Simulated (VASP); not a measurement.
Write the native input for VASP 6.6.1 that does the following.

- Task: single point
- Functional: PBE
- Potentials or basis: VASP PAW PBE potentials, release 64 (B, F)
- Cutoff: 520 eV
- k mesh: 18 × 18 × 4
- Occupations: gaussian, width 0.1 eV
- Spin: no spin polarisation
- Dipole correction: no
- Further INCAR settings: ALGO = Normal; EDIFF = 1e-06; NBANDS = 20

The structure of B3F2 lies in POSCAR:

```
B3F2
1.0
    2.5594598943      0.0000000000      0.0000000000
   -1.2797299472      2.2165572884      0.0000000000
    0.0000000000      0.0000000000     11.0008659773
B F
3 2
Direct
    0.0000000000      0.0000000000      0.0000000000
    0.3333333333      0.6666666667      0.4550240145
    0.6666666667      0.3333333333      0.5449759855
    0.3333333333      0.6666666667      0.3345945796
    0.6666666667      0.3333333333      0.6654054204
```

These files were run (other wordings do the same):

INCAR

```
SYSTEM = B3F2
PREC = Accurate
ENCUT = 520
EDIFF = 1E-6
ISMEAR = 0
SIGMA = 0.1
LREAL = .False.
LASPH = .True.
NELM = 100
ALGO = Normal
ISIF = 2
LWAVE = .False.
LCHARG = .False.
GGA = PE
NBANDS = 20
```

KPOINTS

```
Automatic mesh
0
Gamma
  18 18 4
  0 0 0
```

Potentials or basis: VASP PAW PBE potentials, release 64 (B, F).

Run with:

```console
$ cat potpaw_PBE.64/B/POTCAR potpaw_PBE.64/F/POTCAR > POTCAR
$ mpirun -np 1 vasp_std > vasp.out
```

It gave:

```yaml
Pressure: 0.4 GPa
Largest_force: 0.302 eV/Å
Band_gap_on_the_k_mesh: zero (an odd number of electrons rules out a gap without spin polarisation)
```

Caveat: this functional lacks dispersion, which binds layers or chains, so the pressure and a relaxed spacing across them are unreliable; an odd number of electrons without spin polarisation forces a metal; a magnetic or distorted state may lie lower.

Wall time 66 s on 1 thread of Intel(R) Xeon(R) 6975P-C (Granite Rapids), with other jobs on the host, peak memory 0.25 GiB.
